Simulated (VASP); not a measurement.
Write the native input for VASP 6.6.1 that does the following.

```
Task                   : single point
Functional             : PBEsol
Potentials or basis    : VASP PAW PBE potentials, release 64 (Al, As)
Cutoff                 : 500 eV
k mesh                 : 11 × 11 × 11
Occupations            : fermi-dirac, width 0.05 eV
Spin                   : no spin polarisation
Dipole correction      : no
Further INCAR settings : ALGO = Normal; EDIFF = 1e-06; NBANDS = 11
```

The structure of AlAs lies in POSCAR:

```
AlAs
1.0
    0.0000000000      2.8870080000      2.8304000000
    2.8870080000      0.0000000000      2.8304000000
    2.8870080000      2.8870080000      0.0000000000
Al As
1 1
Direct
    0.0000000000      0.0000000000      0.0000000000
    0.7500000000      0.7500000000      0.7500000000
```

This cell differs from its parent crystal: equal xx and yy strain of +2 %.

The input as run:

INCAR

```
SYSTEM = AlAs
ALGO = Normal ; EDIFF = 1E-6
ENCUT = 500 ; GGA = PS
GGA_COMPAT = .FALSE. ; ISIF = 2
ISMEAR = -1 ; LASPH = .TRUE.
LCHARG = .TRUE. ; LELF = .TRUE.
LREAL = .FALSE. ; LVHAR = .TRUE.
LWAVE = .FALSE. ; NBANDS = 11
NELM = 120 ; PREC = Accurate
SIGMA = 0.05
```

KPOINTS

```
k-points
0
G
  11 11 11
  0 0 0
```

Potentials or basis: VASP PAW PBE potentials, release 64 (Al, As).

Run with:

```sh
$ cat potpaw_PBE.64/Al/POTCAR potpaw_PBE.64/As/POTCAR > POTCAR
$ mpirun -np 1 vasp_std > vasp.out
```

It gave:

```yaml
Pressure: -1.9 GPa
Band_gap_on_the_k_mesh: 1.31 eV (least direct gap 1.61 eV)
```

Caveat: the cell differs from its parent crystal (equal xx and yy strain of +2 %); the PAW data sets were made with another functional, which shifts forces and pressure a little; an odd mesh through Γ misses points on the zone boundary, where band edges can lie.

It took 110 s on 1 thread of Intel Xeon 8259CL (shared host), peak memory 0.21 GiB.
